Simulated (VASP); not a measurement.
# RaCl2 (Fm-3m) in VASP: single point with PBEsol

Aim: the single point of RaCl2 with PBEsol.

Program: VASP 6.6.1. These are calculated values, not measurements. Logs are shortened: lines on timing, memory, paths and dates and some standing lists are left out, and cuts for length are marked.

## (1) The cell of the first run

It takes space group Fm-3m (No. 225, cubic). Conventional cell: a = 7.607 Å, b = 7.607 Å, c = 7.607 Å, α = 90.00°, β = 90.00°, γ = 90.00°. Ra (site symmetry m-3m) has 8 Cl at 3.29 Å within 4.3 Å. Cl (site symmetry -43m) has 4 Ra at 3.29 Å and 6 Cl at 3.80 Å within 4.3 Å.

## (2) Single point, PBEsol

The input, INCAR:

```
SYSTEM = RaCl2
PREC     = Accurate       ! precision mode
ENCUT    = 520            ! plane-wave cutoff, eV
EDIFF    = 1E-6           ! SCF threshold, eV
ISMEAR   = 0              ! smearing method
SIGMA    = 0.1            ! smearing width, eV
LREAL    = .False.        ! projectors in reciprocal space
LASPH    = .True.         ! aspherical terms in the spheres
NELM     = 100            ! most SCF steps
ALGO     = Normal         ! electronic algorithm
ISIF     = 2              ! what is computed and relaxed
LWAVE    = .False.        ! write WAVECAR
LCHARG   = .False.        ! write CHGCAR
GGA      = PS             ! functional
NBANDS   = 19             ! bands
```

The input, KPOINTS:

```
Automatic mesh
0
Gamma
  4 4 4
  0 0 0
```

The input, POSCAR:

```
RaCl2
1.0
    0.0000000000      3.8033498156      3.8033498156
    3.8033498156      0.0000000000      3.8033498156
    3.8033498156      3.8033498156      0.0000000000
Ra Cl
1 2
Direct
    0.0000000000      0.0000000000      0.0000000000
    0.2500000000      0.2500000000      0.2500000000
    0.7500000000      0.7500000000      0.7500000000
```

Potentials or basis: VASP PAW PBE potentials, release 64 (Ra_sv, Cl).

Run with:

```bash
$ cat potpaw_PBE.64/Ra_sv/POTCAR potpaw_PBE.64/Cl/POTCAR > POTCAR
$ mpirun -np 1 vasp_std > vasp.out
```

OUTCAR:

```text
SYSTEM = RaCl2
   PREC = Accurate
   ENCUT = 520
   EDIFF = 1E-6
   ISMEAR = 0
   LREAL = .False.
   LASPH = .True.
   NELM = 100
   ISIF = 2
   GGA = PS

 ion  position               nearest neighbor table
   1  0.000  0.000  0.000-
   2  0.250  0.250  0.250-
   3  0.750  0.750  0.750-

  LATTYP: Found a face centered cubic cell.
 ALAT       =     7.6066996312

  Lattice vectors:

 A1 = (   0.0000000000,   3.8033498156,   3.8033498156)
 A2 = (   3.8033498156,   0.0000000000,   3.8033498156)
 A3 = (   3.8033498156,   3.8033498156,   0.0000000000)

Analysis of symmetry for initial positions (statically):
=====================================================================
 Subroutine PRICEL returns:
 Original cell was already a primitive cell.

 Routine SETGRP: Setting up the symmetry group for a
 face centered cubic supercell.

 Subroutine GETGRP returns: Found 48 space group operations
 (whereof 48 operations were pure point group operations)
 out of a pool of 48 trial point group operations.

The static configuration has the point symmetry O_h .

Analysis of symmetry for dynamics (positions and initial velocities):
=====================================================================
 Subroutine PRICEL returns:
 Original cell was already a primitive cell.

 Routine SETGRP: Setting up the symmetry group for a
 face centered cubic supercell.

 Subroutine GETGRP returns: Found 48 space group operations
 (whereof 48 operations were pure point group operations)
 out of a pool of 48 trial point group operations.

The dynamic configuration has the point symmetry O_h .

 Subroutine INISYM returns: Found 48 space group operations
 (whereof 48 operations are pure point group operations),
 and found     1 'primitive' translations

----------------------------------------------------------------------------------------

                                     Primitive cell

  volume of cell :     110.0345

  direct lattice vectors                    reciprocal lattice vectors
     0.000000000  3.803349816  3.803349816    -0.131463059  0.131463059  0.131463059
     3.803349816  0.000000000  3.803349816     0.131463059 -0.131463059  0.131463059
     3.803349816  3.803349816  0.000000000     0.131463059  0.131463059 -0.131463059

  length of vectors
     5.378748892  5.378748892  5.378748892     0.227700697  0.227700697  0.227700697

  position of ions in fractional coordinates (direct lattice)
     0.000000000  0.000000000  0.000000000
     0.250000000  0.250000000  0.250000000
     0.750000000  0.750000000  0.750000000

  ion indices of the primitive-cell ions
   primitive index   ion index
                 1           1
                 2           2
                 3           3

----------------------------------------------------------------------------------------

 KPOINTS: Automatic mesh

Automatic generation of k-mesh.
 Grid dimensions read from file:
 generate k-points for:    4    4    4

 Generating k-lattice:

  Cartesian coordinates                     Fractional coordinates (reciprocal lattice)
    -0.032865765  0.032865765  0.032865765     0.250000000  0.000000000  0.000000000
     0.032865765 -0.032865765  0.032865765     0.000000000  0.250000000  0.000000000
     0.032865765  0.032865765 -0.032865765     0.000000000  0.000000000  0.250000000

  Length of vectors
     0.056925174  0.056925174  0.056925174

  Shift w.r.t. Gamma in fractional coordinates (k-lattice)
     0.000000000  0.000000000  0.000000000

 Subroutine IBZKPT returns following result:
 ===========================================

 Found      8 irreducible k-points:

 Following reciprocal coordinates:
            Coordinates               Weight
  0.000000  0.000000  0.000000      1.000000
  0.250000  0.000000  0.000000      8.000000
  0.500000  0.000000  0.000000      4.000000
  0.250000  0.250000  0.000000      6.000000
  0.500000  0.250000  0.000000     24.000000
 -0.250000  0.250000  0.000000     12.000000
  0.500000  0.500000  0.000000      3.000000
 -0.250000  0.500000  0.250000      6.000000
   k-points           NKPTS =      8   k-points in BZ     NKDIM =      8   number of bands    NBANDS=     19
   number of dos      NEDOS =    301   number of ions     NIONS =      3
   total plane-waves  NPLWV =  64000
   dimension x,y,z NGX =    40 NGY =   40 NGZ =   40
   dimension x,y,z NGXF=    80 NGYF=   80 NGZF=   80
   ions per type =               1   2
   NGX,Y,Z   is equivalent  to a cutoff of  12.36, 12.36, 12.36 a.u.
   NGXF,Y,Z  is equivalent  to a cutoff of  24.73, 24.73, 24.73 a.u.
 SYSTEM =  RaCl2
   PREC   = accura    normal or accurate (medium, high low for compatibility)
   ISTART =      0    job   : 0-new  1-cont  2-samecut
   ICHARG =      2    charge: 1-file 2-atom 10-const
   ISPIN  =      1    spin polarized calculation?
   LNONCOLLINEAR =      F non collinear calculations
   LSORBIT =      F    spin-orbit coupling
   LASPH  =      T    aspherical Exc in radial PAW
   ENCUT  =  520.0 eV  38.22 Ry    6.18 a.u.  10.00 10.00 10.00*2*pi/ulx,y,z
   NELM   =    100;   NELMIN=  2; NELMDL= -5     # of ELM steps
   EDIFF  = 0.1E-05   stopping-criterion for ELM
   LREAL  =      F    real-space projection
   EDIFFG = 0.1E-04   stopping-criterion for IOM
   NSW    =      0    number of steps for IOM
   IBRION =     -1    ionic relax: 0-MD 1-quasi-New 2-CG
   NFREE  =      0    steps in history (QN), initial steepest desc. (CG)
   ISIF   =      2    stress and relaxation
   ISYM   =      2    0-nonsym 1-usesym 2-fastsym
   POTIM  = 0.5000    time-step for ionic-motion
   TEBEG  =    0.0;   TEEND  =   0.0 temperature during run
   PSTRESS=    0.0 pullay stress
   NELECT =      24.0000    total number of electrons
   NUPDOWN=      -1.0000    fix difference up-down
   EMIN   =  10.00;   EMAX   =-10.00  energy-range for DOS
   EFERMI =   0.00;   METHOD = LEGACY
   ISMEAR =     0;   SIGMA  =   0.10  broadening in eV -4-tet -1-fermi 0-gaus
   EFERMI_NEDOS =   21; number of points for ismear=-14 and -15
   IALGO  =     38    algorithm
   IMIX   =      4    mixing-type and parameters
     AMIX     =   0.40;   BMIX     =  1.00
     AMIX_MAG =   1.60;   BMIX_MAG =  1.00
  volume/ion in A,a.u.               =      36.68       247.52
  Fermi-wavevector in a.u.,A,eV,Ry     =   0.985452  1.862235 13.212841  0.971116
  Thomas-Fermi vector in A             =   2.116760
   LORBIT       =      0    0 simple, 1 ext, 2 COOP (PROOUT), +10 PAW based schemes
   GGA     = PS    functional components
   LHFCALC =     F    Hartree Fock is set to
   AEXX    =    0.0000 exact exchange contribution
   IVDW    =     0    specifies the selected vdW correction
   LEPSILON=     F    determine dielectric tensor
   LRPA    =     F    only Hartree local field effects (RPA)
 non-spin polarized calculation
 Gauss-broadening in eV      SIGMA  =   0.10
  energy-cutoff  :      520.00
  volume of cell :      110.03
 maximum number of plane-waves:      2996
   NGX = 21   NGY = 21   NGZ = 21

 number of electron      23.9999999 magnetization

 Free energy of the ion-electron system (eV)
  ---------------------------------------------------
  ext. energy  EPLUGINS =         0.00000000
  ---------------------------------------------------
  free energy    TOTEN  =       -13.08272237 eV

  energy without entropy =      -13.08272237  energy(sigma->0) =      -13.08272237

 E-fermi :   0.0480     XC(G=0):  -7.9335

 val. band max:       -0.4731672597   @ k =   0.5000   0.5000   0.0000
 cond. band min:       4.4359264522   @ k =   0.0000   0.0000   0.0000
 fundamental gap:      4.9090937120
 Fermi energy:         0.0479949783

 k-point     1 :       0.0000    0.0000    0.0000
  band No.  band energies     occupation
      1     -27.3165      2.00000
      2     -12.9783      2.00000
      3     -12.5683      2.00000
      4      -9.0284      2.00000
      5      -9.0284      2.00000
      6      -9.0284      2.00000
[... 11 lines left out ...]
     18       9.0677      0.00000
     19       9.1174      0.00000

 k-point     2 :       0.2500    0.0000    0.0000
  band No.  band energies     occupation
      1     -27.3139      2.00000
      2     -12.9894      2.00000
      3     -12.6482      2.00000
      4      -9.0526      2.00000
      5      -9.0526      2.00000
      6      -8.9290      2.00000
[... 11 lines left out ...]
     18       8.4979      0.00000
     19       8.6622      0.00000

 k-point     3 :       0.5000    0.0000    0.0000
  band No.  band energies     occupation
      1     -27.3113      2.00000
      2     -12.9426      2.00000
      3     -12.7908      2.00000
      4      -9.0762      2.00000
      5      -9.0762      2.00000
      6      -8.8109      2.00000
[... 11 lines left out ...]
     18       8.2992      0.00000
     19       8.2992      0.00000

 k-point     4 :       0.2500    0.2500    0.0000
  band No.  band energies     occupation
      1     -27.3130      2.00000
      2     -13.0133      2.00000
      3     -12.6479      2.00000
      4      -9.0865      2.00000
      5      -9.0865      2.00000
      6      -8.8511      2.00000
[... 11 lines left out ...]
     18       8.0929      0.00000
     19       8.7591      0.00000

 k-point     5 :       0.5000    0.2500    0.0000
  band No.  band energies     occupation
      1     -27.3105      2.00000
      2     -12.9714      2.00000
      3     -12.7865      2.00000
      4      -9.1100      2.00000
      5      -9.0363      2.00000
      6      -8.8055      2.00000
[... 11 lines left out ...]
     18       8.2030      0.00000
     19       9.0461      0.00000

 k-point     6 :      -0.2500    0.2500    0.0000
  band No.  band energies     occupation
      1     -27.3113      2.00000
      2     -12.9558      2.00000
      3     -12.7766      2.00000
      4      -9.0766      2.00000
      5      -8.9809      2.00000
      6      -8.9116      2.00000
[... 11 lines left out ...]
     18       8.3373      0.00000
     19       9.2196      0.00000

 k-point     7 :       0.5000    0.5000    0.0000
  band No.  band energies     occupation
      1     -27.3096      2.00000
      2     -13.0462      2.00000
      3     -12.7245      2.00000
      4      -9.1431      2.00000
      5      -9.1431      2.00000
      6      -8.6609      2.00000
[... 11 lines left out ...]
     18       8.2522      0.00000
     19       8.4028      0.00000

 k-point     8 :      -0.2500    0.5000    0.2500
  band No.  band energies     occupation
      1     -27.3096      2.00000
      2     -12.8950      2.00000
      3     -12.8950      2.00000
      4      -9.1452      2.00000
      5      -8.8910      2.00000
      6      -8.8910      2.00000
[... 11 lines left out ...]
     18       8.6321      0.00000
     19       9.3702      0.00000

------------------------ aborting loop because EDIFF is reached ----------------------------------------

  FORCE on cell =-STRESS in cart. coord.  units (eV):
  Direction    XX          YY          ZZ          XY          YZ          ZX
  --------------------------------------------------------------------------------------
  -------------------------------------------------------------------------------------
  Total       -1.3987770     -1.3987770     -1.3987770      0.0000000      0.0000000     -0.0000000
  in kB      -20.3671502    -20.3671502    -20.3671502      0.0000000      0.0000000     -0.0000000
  external PRESSURE =     -20.3671502 kB  Pullay stress =       0.0000000 kB

 VOLUME and BASIS-vectors are now :
 -----------------------------------------------------------------------------
  energy-cutoff  :      520.00
  volume of cell :      110.03
      direct lattice vectors                 reciprocal lattice vectors
     0.000000000  3.803349816  3.803349816    -0.131463059  0.131463059  0.131463059
     3.803349816  0.000000000  3.803349816     0.131463059 -0.131463059  0.131463059
     3.803349816  3.803349816  0.000000000     0.131463059  0.131463059 -0.131463059

 POSITION                                       TOTAL-FORCE (eV/Angst)
 -----------------------------------------------------------------------------------
      0.00000      0.00000      0.00000        -0.000000     -0.000000      0.000000
      1.90167      1.90167      1.90167         0.000000      0.000000     -0.000000
      5.70502      5.70502      5.70502        -0.000000     -0.000000      0.000000
 -----------------------------------------------------------------------------------
    total drift:                               -0.000000     -0.000000      0.000000

  FREE ENERGIE OF THE ION-ELECTRON SYSTEM (eV)
  ---------------------------------------------------
  free  energy   TOTEN  =       -13.0827223706 eV

  energy  without entropy=      -13.0827223706  energy(sigma->0) =      -13.08272237
```

Run time: 30 s. Hardware: 1 thread of Intel Xeon Platinum 8488C (Sapphire Rapids), shared host; peak memory 0.24 GiB.

What came out:

| Quantity | Value |
| --- | --- |
| Free energy | -13.0827 eV |
| Pressure | -2.0 GPa |
| Band gap on the k mesh | 4.91 eV (least direct gap 4.98 eV) |

Caveat: the PAW data sets were made with another functional, which shifts forces and pressure a little; spin-orbit coupling is left out, which moves the levels of the heavy elements. A k mesh can miss the band edges.
